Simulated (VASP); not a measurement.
TiO: single point with PBE

System: TiO, in a box.

```
Ti O
1.0
    10.00000    0.00000    0.00000
     0.00000   10.00000    0.00000
     0.00000    0.00000   10.00000
Ti O
1 1
Direct
  0.00000 0.00000 0.00000
  0.00000 0.00000 0.16300
```

- Program: VASP 6.6.1
- Task: single point
- Functional: PBE
- Potentials or basis: VASP PAW PBE potentials, release 64 (Ti_sv, O)
- Cutoff: 520 eV
- k mesh: 1 × 1 × 1
- Occupations: fermi-dirac, width 0.05 eV
- Spin: collinear spin
- Starting moments: [2.0, 0.0] μB

| Quantity | Value |
| --- | --- |
| Largest force | 0.144 eV/Å |
| Gap between the frontier levels | 0.89 eV |
| Net moment | 2.00 μB per cell |
| Site moments | Ti +1.16; O -0.11 μB |
| Valence electrons inside the program's atomic spheres | Ti 10.52; O 4.96 |

Forces on the atoms (eV/Å):
```
Ti   0.000  0.000  0.144
O    0.000  0.000 -0.144
```

Levels at points of the mesh, in eV from the valence-band top:
Spin up:
```csv
k point,band 7,band 8,band 9,band 10,band 11,band 12,band 13,band 14
"(0.00, 0.00, 0.00)",-3.31,-3.31,-0.20,0.00,0.89,1.58,1.58,2.33
```
Spin down:
```csv
k point,band 5,band 6,band 7,band 8,band 9,band 10,band 11,band 12
"(0.00, 0.00, 0.00)",-17.01,-3.31,-3.31,-3.30,1.30,1.60,2.29,2.55
```

Wall time 4.5 min on 1 thread of Intel Xeon 8259CL, on a shared host, peak memory 1.3 GiB.
